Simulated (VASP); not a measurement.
Write the native input for VASP 6.6.1 that does the following.

* Task: single point
* Functional: PBEsol
* Potentials or basis: VASP PAW PBE potentials, release 64 (Cd)
* Cutoff: 520 eV
* k mesh: 6 × 6 × 6
* Occupations: fermi-dirac, width 0.05 eV
* Spin: no spin polarisation
* Dipole correction: no
* k mesh for the DOS: 9 × 9 × 9
* Occupations for the DOS: tetrahedron
* Further INCAR settings: ALGO = Normal; EDIFF = 1e-07; NBANDS = 12

Cd:

```
Cd
1.0
    -1.78432    1.78432    1.78432
     1.78432   -1.78432    1.78432
     1.78432    1.78432   -1.78432
Cd
1
Cartesian
  0.0000 0.0000 0.0000
```

This isn't the form of Cd at room conditions, which is hcp.

These files were run (other wordings do the same):

POSCAR

```
Cd
1.0
   -1.7843220000      1.7843220000      1.7843220000
    1.7843220000     -1.7843220000      1.7843220000
    1.7843220000      1.7843220000     -1.7843220000
Cd
1
Direct
    0.0000000000      0.0000000000      0.0000000000
```

INCAR.step1

```
SYSTEM = Cd
ALGO = Normal
EDIFF = 1E-7
ENCUT = 520
GGA = PS
ISIF = 2
ISMEAR = -1
LASPH = .True.
LCHARG = .True.
LREAL = .False.
LWAVE = .False.
NBANDS = 12
NELM = 100
PREC = Accurate
SIGMA = 0.05
```

KPOINTS.step1

```
k-points
0
Gamma
  6 6 6
  0 0 0
```

INCAR.step2

```
SYSTEM = Cd
ALGO = Normal
EDIFF = 1E-7
ENCUT = 520
GGA = PS
ICHARG = 11
ISIF = 2
ISMEAR = -5
LASPH = .True.
LCHARG = .False.
LORBIT = 11
LREAL = .False.
LWAVE = .False.
NBANDS = 12
NEDOS = 1001
NELM = 100
PREC = Accurate
SIGMA = 0.05
```

KPOINTS.step2

```
k-points
0
Gamma
  9 9 9
  0 0 0
```

Potentials or basis: VASP PAW PBE potentials, release 64 (Cd).

The run is started by

```sh
$ cat potpaw_PBE.64/Cd/POTCAR > POTCAR
$ cp INCAR.step1 INCAR
$ cp KPOINTS.step1 KPOINTS
$ mpirun -np 1 vasp_std > vasp.out
$ cp INCAR.step2 INCAR
$ cp KPOINTS.step2 KPOINTS
$ mpirun -np 1 vasp_std > vasp.out
```

It gave:

- Valence electrons inside the program's atomic spheres: Cd 10.29

Caveat: the k points lie up to 0.41 Å⁻¹ apart.

It took 6.1 s on 1 thread of Intel(R) Xeon(R) Platinum 8488C (Sapphire Rapids), on a shared host, peak memory 0.13 GiB.
